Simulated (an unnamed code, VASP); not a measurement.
Two plane-wave programs on MoS2

Contents of POSCAR:

```
MoS2
1.0
    3.1838448285      0.0000000000      0.0000000000
   -1.5919224143      2.7572905031      0.0000000000
    0.0000000000      0.0000000000      6.2271592669
Mo S
1 2
Direct
    0.0000000000      0.0000000000      0.5000000000
    0.6666666667      0.3333333333      0.7446806800
    0.3333333333      0.6666666667      0.2553193200
```

Contents of INCAR.step1:

```
SYSTEM = MoS2
PREC = Accurate
ENCUT = 520
ISMEAR = -1
SIGMA = 0.05
LREAL = .False.
LASPH = .True.
NELM = 100
NBANDS = 20
GGA = PE
ALGO = Normal
EDIFF = 1E-4
LWAVE = .True.
LCHARG = .False.
```

INCAR.step2

```
SYSTEM = MoS2
PREC = Accurate
ENCUT = 520
EDIFF = 1E-6
ISMEAR = -1
SIGMA = 0.05
LREAL = .False.
LASPH = .True.
NELM = 100
ALGO = Normal
ISIF = 2
LWAVE = .False.
LCHARG = .False.
METAGGA = R2SCAN
LMIXTAU = .True.
NBANDS = 20
ISTART = 1
```

The input KPOINTS:

```
Automatic mesh
0
Gamma
  9 9 4
  0 0 0
```

File input.yaml:

```yaml
crystal:
  lattice:
    - [3.1838448285, 0.0, 0.0]
    - [-1.5919224143, 2.7572905031, 0.0]
    - [0.0, 0.0, 6.2271592669]
  atoms:
    - { symbol: Mo, position: [0.0, 0.0, 0.5] }
    - { symbol: S, position: [0.6666666667, 0.3333333333, 0.74468068] }
    - { symbol: S, position: [0.3333333333, 0.6666666667, 0.25531932] }
hamiltonian:
  xc: r2scan
  pseudopotentials: { kind: paw }
kpoints:
  mp_grid: { grid: [9, 9, 4] }
scf:
  occupations: { method: fermi_dirac, width: 0.05 }
output:
  forces: true
  stress: true
  eigenvalues: true
  write_density: true
  write_potential: true
  elf: true
  volumetric_format: npy
```

Alike in both runs: task single point; functional r2SCAN; k mesh 9 × 9 × 4; occupations fermi-dirac, width 0.05 eV; no spin polarisation.

```csv
,VASP,unnamed code
version,VASP 6.6.1,unnamed code
potentials or method,"VASP PAW PBE potentials, release 64 (Mo_sv, S)",unnamed-code PAW
plane-wave cutoff (eV),520,500
valence electrons in the cell,26,26
```

|  | VASP | unnamed code | unnamed code less VASP |
| --- | --- | --- | --- |
| gap on the k mesh at the Fermi level (eV) | none | none | - |
| pressure (GPa) | 6.1 | 6.1 | -0.05 |
| traceless stress, the component that is largest in VASP (GPa) | 0.85 | 0.87 | +0.014 |
| rms of the force components (eV/Å) | 0.371 | 0.368 | -0.0029 |

VASP's potentials were made for PBE, not for r2SCAN. Atom by atom the forces differ by 0.003 eV/Å (rms over components). A gap of «none» marks a metal or a gap that the smearing closes. The functional is the same, so the differences come from potentials, cutoffs and numerics.

Cost of the runs:

- unnamed code: 1.9 s of wall time on 2 threads of an Intel Xeon 6975P-C (Granite Rapids), started by `dft run input.yaml --threads 2 --pin off --max-ram 5632MiB --backend cpu --events-out ev --progress --plain --runs-dir out`.

Each time is that of a single run on a shared host, so it is rough. A time includes anything else that the run computed. The unnamed code was a development build.
